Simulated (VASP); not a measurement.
Crystal: Si5W.

```
Si W
1.0
     0.00000    3.56541    3.56541
     3.56541    0.00000    3.56541
     3.56541    3.56541    0.00000
Si W
5 1
Direct
  0.37500 0.37500 0.87500
  0.37500 0.87500 0.37500
  0.87500 0.37500 0.37500
  0.37500 0.37500 0.37500
  0.75000 0.75000 0.75000
  0.00000 0.00000 0.00000
```

The cell was generated, and may not be a known phase.

| Quantity | Value |
| --- | --- |
| Program | VASP 6.6.1 |
| Task | relaxation of cell and atoms |
| Functional | PBE |
| Potentials or basis | VASP PAW PBE potentials, release 64 (Si, W_sv) |
| Cutoff | 500 eV |
| k mesh | 4 × 4 × 4 |
| Occupations | gaussian, width 0.1 eV |
| Spin | no spin polarisation |

At the start: pressure -8.1 GPa; volume 15.11 Å³/atom.

Question: How do energy, volume and symmetry change on relaxing?

Answer: Over 5 steps the energy falls by 28.6 meV/atom and the volume is 14.05 Å³/atom (-7.0 %); space group F-43m (No. 216, to 0.1 Å) before and after.

Step by step:
| step | energy change (eV) | largest force (eV/Å) | pressure (GPa) | volume (Å³) |
| --- | --- | --- | --- | --- |
| 1 | 0.0000 | 0.2242 | -8.14 | 90.65 |
| 2 | -0.1022 | 0.3038 | 6.28 | 80.94 |
| 3 | -0.1711 | 0.0783 | -0.08 | 84.49 |
| 4 | -0.1710 | 0.0853 | 0.12 | 84.36 |
| 5 | -0.1714 | 0.0181 | 0.20 | 84.28 |

Final structure:
```
Si W
1.0
     0.00000    3.47989    3.47989
     3.47989    0.00000    3.47989
     3.47989    3.47989    0.00000
Si W
5 1
Direct
  0.37475 0.37475 0.87575
  0.37475 0.87575 0.37475
  0.87575 0.37475 0.37475
  0.37475 0.37475 0.37475
  0.75000 0.75000 0.75000
  0.00000 0.00000 0.00000
```

Caveat: the k points lie up to 0.39 Å⁻¹ apart in the final cell, too coarse for converged energies and pressures of a metal.

Cost: the PBE cell relaxation behind this (6 atoms in its input) took 1.7 min of wall time on one MPI rank of Intel Xeon 8481C. Command: `mpirun -np 1 vasp_std > vasp.out`. The host was shared, so the time is rough.
